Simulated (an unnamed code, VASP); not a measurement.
## Al: VASP beside the unnamed code

Contents of INCAR:

```
SYSTEM = Al
PREC = Accurate
ENCUT = 520
EDIFF = 1E-6
ISMEAR = 0
SIGMA = 0.15
LREAL = .FALSE.
LASPH = .TRUE.
NELM = 60
ALGO = Fast
ISIF = 2
LWAVE = .FALSE.
LCHARG = .TRUE.
GGA = PE
IVDW = 12
LELF = .TRUE.
LVHAR = .TRUE.
NBANDS = 18
```

Contents of KPOINTS:

```
Automatic mesh
0
G
  24 24 5
  0 0 0
```

File POSCAR:

```
Al
1.0
    1.9913628294     -1.9913628294      0.0000000000
    1.9913628294      0.0000000000     -1.9913628294
    9.6975021251      9.6975021251      9.6975021251
Al
6
Direct
    0.6666666667      0.6666666667      0.0684356491
    0.0000000000      0.0000000000      0.7529290384
    0.3333333333      0.3333333333      0.2053343269
    0.6666666667      0.6666666667      0.4791316827
    0.0000000000      0.0000000000      0.3422330048
    0.3333333333      0.3333333333      0.6160303606
```

Input for the unnamed code:

```yaml
crystal:
  lattice:
    - [1.9913628294, -1.9913628294, 0.0]
    - [1.9913628294, 0.0, -1.9913628294]
    - [9.6975021251, 9.6975021251, 9.6975021251]
  atoms:
    - { symbol: Al, position: [0.6666666667, 0.6666666667, 0.0684356491] }
    - { symbol: Al, position: [0.0, 0.0, 0.7529290384] }
    - { symbol: Al, position: [0.3333333333, 0.3333333333, 0.2053343269] }
    - { symbol: Al, position: [0.6666666667, 0.6666666667, 0.4791316827] }
    - { symbol: Al, position: [0.0, 0.0, 0.3422330048] }
    - { symbol: Al, position: [0.3333333333, 0.3333333333, 0.6160303606] }
basis:
  ecutwfc: 420
kpoints:
  mp_grid: { grid: [24, 24, 5] }
hamiltonian:
  xc: pbe
  dispersion: d3bj
scf:
  occupations: { method: gaussian, width: 0.15 }
output:
  forces: true
  stress: true
  eigenvalues: true
```

Alike in both runs: task single point; functional PBE; dispersion D3(BJ); k mesh 24 × 24 × 5; occupations gaussian, width 0.15 eV; no spin polarisation.

|  | VASP | unnamed code |
| --- | --- | --- |
| version | VASP 6.6.1 | unnamed code |
| potentials or method | VASP PAW PBE potentials, release 64 (Al) | scalar-relativistic, plane waves, PAW |
| plane-wave cutoff (eV) | 520 | 420 |
| valence electrons in the cell | 18 | 18 |

```tsv
	VASP	unnamed code	unnamed code less VASP
gap on the k mesh at the Fermi level (eV)	none	none	-
pressure (GPa)	-0.8	-0.8	+0.03
traceless stress, the component that is largest in VASP (GPa)	0.72	0.71	-0.003
rms of the force components (eV/Å)	0.076	0.077	+0.0002
```

Atom by atom the forces differ by 0.000 eV/Å (rms over components). A gap of «none» marks a metal or a gap that the smearing closes.

Time and hardware:

- unnamed code: 7 s of wall time on 2 threads of an Intel Xeon 6975P-C (Granite Rapids), started by `dft run input.yaml --threads 2 --pin off --max-ram 5120MiB --backend cpu --events-out ev --progress --plain --runs-dir out`.

Each time is that of a single run on a shared host, so it is rough. A run may also have computed things that aren't shown. The unnamed code was a development build.
